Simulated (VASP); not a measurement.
The system is GaP.

```
Ga P
1.0
     0.00000    2.72581    2.72581
     2.72581    0.00000    2.72581
     2.72581    2.72581    0.00000
Ga P
1 1
Direct
  0.00000 0.00000 0.00000
  0.25000 0.25000 0.25000
```

- Program: VASP 6.6.1
- Task: relaxation of cell and atoms
- Functional: PBE
- Potentials or basis: VASP PAW PBE potentials, release 64 (Ga_d, P)
- Cutoff: 500 eV
- k mesh: 8 × 8 × 8
- Occupations: gaussian, width 0.02 eV
- Spin: no spin polarisation

At the start: pressure 2.4 GPa; volume 20.25 Å³/atom.

Task: Where does the relaxation end?

Result: Over 3 steps the energy falls by 4.4 meV/atom and the volume is 20.86 Å³/atom (+3.0 %); space group F-43m (No. 216, to 0.1 Å) before and after.

The path:
| step | energy change (eV) | largest force (eV/Å) | pressure (GPa) | volume (Å³) |
| --- | --- | --- | --- | --- |
| 1 | 0.0000 | 0.0000 | 2.42 | 40.51 |
| 2 | -0.0068 | 0.0000 | -1.06 | 42.32 |
| 3 | -0.0088 | 0.0000 | 0.00 | 41.71 |

Final structure:
```
Ga P
1.0
     0.00000    2.75259    2.75259
     2.75259    0.00000    2.75259
     2.75259    2.75259    0.00000
Ga P
1 1
Direct
  0.00000 0.00000 0.00000
  0.25000 0.25000 0.25000
```

Cost: the PBE cell relaxation behind this (2 atoms in its input) took 37 s (wall time) on one MPI rank of Intel Xeon (Emerald Rapids). Command: `mpirun -np 1 vasp_std > vasp.out`. The host was shared with other jobs.
